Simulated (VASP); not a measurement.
Input of a VASP 6.6.1 run:

Contents of POSCAR:

```
CdSe
1.0
    0.0000000000      3.0514463470      3.0514463470
    3.0514463470      0.0000000000      3.0514463470
    3.0514463470      3.0514463470      0.0000000000
Cd Se
1 1
Direct
    0.0000000000      0.0000000000      0.0000000000
    0.7500000000      0.7500000000      0.7500000000
```

Contents of INCAR.step1:

```
SYSTEM = CdSe
ALGO     = Normal         ! electronic algorithm
EDIFF    = 1E-5           ! SCF threshold, eV
ENCUT    = 550            ! plane-wave cutoff, eV
GGA      = PE             ! functional
GGA_COMPAT= .FALSE.      
ISMEAR   = 0              ! smearing method
LASPH    = .TRUE.         ! aspherical terms in the spheres
LCHARG   = .FALSE.        ! write CHGCAR
LREAL    = .FALSE.        ! projectors in reciprocal space
LWAVE    = .TRUE.         ! write WAVECAR
NBANDS   = 16             ! bands
NELM     = 120            ! most SCF steps
PREC     = Accurate       ! precision mode
SIGMA    = 0.01           ! smearing width, eV
```

File INCAR.step2:

```
SYSTEM = CdSe
ALGO     = Normal         ! electronic algorithm
EDIFF    = 1E-6           ! SCF threshold, eV
ENCUT    = 550            ! plane-wave cutoff, eV
GGA_COMPAT= .FALSE.      
ISIF     = 2              ! what is computed and relaxed
ISMEAR   = 0              ! smearing method
ISTART   = 1            
LASPH    = .TRUE.         ! aspherical terms in the spheres
LCHARG   = .FALSE.        ! write CHGCAR
LMIXTAU  = .TRUE.       
LREAL    = .FALSE.        ! projectors in reciprocal space
LWAVE    = .FALSE.        ! write WAVECAR
METAGGA  = R2SCAN         ! meta-GGA
NBANDS   = 16             ! bands
NELM     = 120            ! most SCF steps
PREC     = Accurate       ! precision mode
SIGMA    = 0.01           ! smearing width, eV
```

File KPOINTS:

```
k-points
0
G
  6 6 6
  0 0 0
```

Potentials or basis: VASP PAW PBE potentials, release 64 (Cd, Se).

Run with:

```sh
$ cat potpaw_PBE.64/Cd/POTCAR potpaw_PBE.64/Se/POTCAR > POTCAR
$ cp INCAR.step1 INCAR
$ mpirun -np 1 vasp_std > vasp.out
$ cp INCAR.step2 INCAR
$ mpirun -np 1 vasp_std > vasp.out
```

Task: What does it give for the band gap on the k mesh?

Result: 1.06 eV.

Task: Predict the pressure.

Result: 1.1 GPa.

Caveat: the PAW data sets were made with another functional, which shifts forces and pressure a little.

Time and hardware: the r2SCAN single point behind this (2 atoms in its input) took 2.9 min of wall time on one MPI rank of Intel Xeon 8481C. The host was shared, so the time is rough.
